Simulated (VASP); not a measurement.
# C (Im-3m) in VASP: further runs, part 2 of 2

VASP 6.6.1. The steps go on from the part before.

## Step 3: Relaxation of cell and atoms, PBE

Input file INCAR:

```
SYSTEM = C
PREC     = Accurate       ! precision mode
ENCUT    = 600            ! plane-wave cutoff, eV
EDIFF    = 1E-7           ! SCF threshold, eV
ISMEAR   = 0              ! smearing method
SIGMA    = 0.1            ! smearing width, eV
LREAL    = .FALSE.        ! projectors in reciprocal space
LASPH    = .TRUE.         ! aspherical terms in the spheres
NELM     = 120            ! most SCF steps
ALGO     = Normal         ! electronic algorithm
ISIF     = 3              ! what is computed and relaxed
LWAVE    = .FALSE.        ! write WAVECAR
LCHARG   = .FALSE.        ! write CHGCAR
GGA      = PE             ! functional
IBRION   = 2              ! ionic algorithm
NSW      = 100            ! ionic steps
EDIFFG   = -0.01          ! ionic threshold
GGA_COMPAT= .FALSE.      
NELMIN   = 4
```

Input file KPOINTS:

```
Automatic mesh
0
G
  32 32 32
  0 0 0
```

Input file POSCAR:

```
C
1.0
   -1.1893962734      1.1893962734      1.1893962734
    1.1893962734     -1.1893962734      1.1893962734
    1.1893962734      1.1893962734     -1.1893962734
C
1
Direct
    0.0000000000      0.0000000000      0.0000000000
```

Potentials or basis: VASP PAW PBE potentials, release 64 (C).

Run with:

```console
> cat potpaw_PBE.64/C/POTCAR > POTCAR
> mpirun -np 1 vasp_std > vasp.out
```

OUTCAR:

```text
SYSTEM = C
   PREC = Accurate
   ENCUT = 600
   EDIFF = 1E-7
   ISMEAR = 0
   LREAL = .FALSE.
   LASPH = .TRUE.
   NELM = 120
   ISIF = 3
   GGA = PE
   IBRION = 2
   NSW = 100
   EDIFFG = -0.01
   NELMIN = 4

 ion  position               nearest neighbor table
   1  0.000  0.000  0.000-

  LATTYP: Found a body centered cubic cell.
 ALAT       =     2.3787925468

  Lattice vectors:

 A1 = (  -1.1893962734,   1.1893962734,   1.1893962734)
 A2 = (   1.1893962734,  -1.1893962734,   1.1893962734)
 A3 = (   1.1893962734,   1.1893962734,  -1.1893962734)

Analysis of symmetry for initial positions (statically):
=====================================================================
 Subroutine PRICEL returns:
 Original cell was already a primitive cell.

 Routine SETGRP: Setting up the symmetry group for a
 body centered cubic supercell.

 Subroutine GETGRP returns: Found 48 space group operations
 (whereof 48 operations were pure point group operations)
 out of a pool of 48 trial point group operations.

The static configuration has the point symmetry O_h .

[... 203 lines left out ...]

 E-fermi :   8.4953     XC(G=0): -13.1317

 val. band max:        8.4905935027   @ k =   0.2812   0.0625   0.0000
 cond. band min:       8.4965886443   @ k =  -0.3438   0.3750   0.2813
 fundamental gap:      0.0059951415
 Fermi energy:         8.4952876082

 k-point     1 :       0.0000    0.0000    0.0000
  band No.  band energies     occupation
      1     -11.1116      2.00000
      2      17.5983      0.00000
      3      17.5983      0.00000
      4      17.5983      0.00000
      5      41.7729      0.00000
      6      41.7729      0.00000
[... 199 lines left out ...]
 k-point    24 :       0.2188    0.0312    0.0000
  band No.  band energies     occupation
      1      -8.6262      2.00000
      2      11.9923      0.00000
      3      15.0848      0.00000
      4      16.9106      0.00000
      5      33.2221      0.00000
      6      34.9571      0.00000

 [... further k-points ...]

------------------------ aborting loop because EDIFF is reached ----------------------------------------

  FORCE on cell =-STRESS in cart. coord.  units (eV):
  Direction    XX          YY          ZZ          XY          YZ          ZX
  --------------------------------------------------------------------------------------
  -------------------------------------------------------------------------------------
  Total        0.0071193      0.0071193      0.0071193     -0.0000000     -0.0000000      0.0000000
  in kB        1.7095119      1.7095119      1.7095119     -0.0000000     -0.0000000      0.0000000
  external PRESSURE =       1.7095119 kB  Pullay stress =       0.0000000 kB

 VOLUME and BASIS-vectors are now :
 -----------------------------------------------------------------------------
  energy-cutoff  :      600.00
  volume of cell :        6.67
      direct lattice vectors                 reciprocal lattice vectors
    -1.185962487  1.185962487  1.185962487     0.000000000  0.421598495  0.421598495
     1.185962487 -1.185962487  1.185962487     0.421598495  0.000000000  0.421598495
     1.185962487  1.185962487 -1.185962487     0.421598495  0.421598495  0.000000000

 POSITION                                       TOTAL-FORCE (eV/Angst)
 -----------------------------------------------------------------------------------
      0.00000     -0.00000      0.00000         0.000000      0.000000      0.000000
 -----------------------------------------------------------------------------------
    total drift:                                0.000000      0.000000      0.000000

  FREE ENERGIE OF THE ION-ELECTRON SYSTEM (eV)
  ---------------------------------------------------
  free  energy   TOTEN  =        -4.8758277189 eV

  energy  without entropy=       -4.8738132870  energy(sigma->0) =       -4.87482050

 reached required accuracy - stopping structural energy minimisation
```

CONTCAR:

```text
C
   1.00000000000000
    -1.1859624868928007    1.1859624868928007    1.1859624868928007
     1.1859624868928007   -1.1859624868928007    1.1859624868928007
     1.1859624868928007    1.1859624868928007   -1.1859624868928007
  C
     1
Direct
     0.0000000000000000    0.0000000000000000    0.0000000000000000

  0.00000000E+00  0.00000000E+00  0.00000000E+00
```

It took 18 s on 1 thread of Intel Xeon (Emerald Rapids), shared host; peak memory 0.15 GiB.

Results:

| Property | Result |
| --- | --- |
| Free energy | -4.8758 eV |
| Relaxed volume | 6.67 Å³/atom |
| Relaxed cell | a = 2.054 Å, b = 2.054 Å, c = 2.054 Å, α = 109.47°, β = 109.47°, γ = 109.47° |
| Space group after relaxing (to 0.1 Å) | Im-3m (No. 229) |
| Energy gained by relaxing | 0.2 meV/atom |
| Ionic steps | 2 |
| Pressure after relaxing | 0.2 GPa |
| Band gap on the k mesh | zero (bands 2 and 3 overlap by 14.13 eV) |

The path:
```csv
step,energy change (eV),largest force (eV/Å),pressure (GPa),volume (Å³)
1,0.0000,0.0000,-1.42,6.73
2,-0.0002,0.0000,0.17,6.67
```

Final structure:
```
C
1.0
    -1.18596    1.18596    1.18596
     1.18596   -1.18596    1.18596
     1.18596    1.18596   -1.18596
C
1
Direct
  0.00000 0.00000 0.00000
```

Levels at points of the mesh, in eV from the Fermi level:
```tsv
k point	band 1	band 2	band 3	band 4	band 5	band 6
(0.00, 0.00, 0.00)	-19.61	9.10	9.10	9.10	33.28	33.28
(0.50, 0.00, 0.00)	-8.83	-8.58	4.45	7.70	21.71	22.85
(0.50, 0.50, 0.50)	-1.53	-1.53	-1.53	0.62	12.01	12.01
```

The gap in the log of VASP goes by the Fermi energy; the results here count the filled bands.